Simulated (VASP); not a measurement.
A run of VASP 6.6.1:

The input INCAR:

```
SYSTEM = TlBr
  PREC = Accurate
  ENCUT = 500
  EDIFF = 1E-6
  ISMEAR = -1
  SIGMA = 0.05
  LREAL = .FALSE.
  LASPH = .TRUE.
  NELM = 120
  ALGO = Normal
  ISIF = 2
  LWAVE = .FALSE.
  LCHARG = .FALSE.
  GGA = PE
  NBANDS = 17
  GGA_COMPAT = .FALSE.
```

The input KPOINTS:

```
Automatic mesh
0
G
  7 7 7
  0 0 0
```

Contents of POSCAR:

```
TlBr
1.0
    3.9423893710      0.0000000000      0.0000000000
    0.0000000000      3.9423893710      0.0000000000
    0.0000000000      0.0000000000      3.9423893710
Tl Br
1 1
Direct
    0.0000000000      0.0000000000      0.0000000000
    0.5000000000      0.5000000000      0.5000000000
```

Potentials or basis: VASP PAW PBE potentials, release 64 (Tl_d, Br).

The run is started by

```bash
$ cat potpaw_PBE.64/Tl_d/POTCAR potpaw_PBE.64/Br/POTCAR > POTCAR
$ mpirun -np 1 vasp_std > vasp.out
```

Hardware: 1 thread of Intel Xeon 8259CL, on a shared host.

**Question.** How long does it take, and how much memory?

**Answer.** It took 39 s on 1 thread of Intel Xeon 8259CL (shared host), peak memory 0.15 GiB. Counts: scf iterations 12, k points 20.
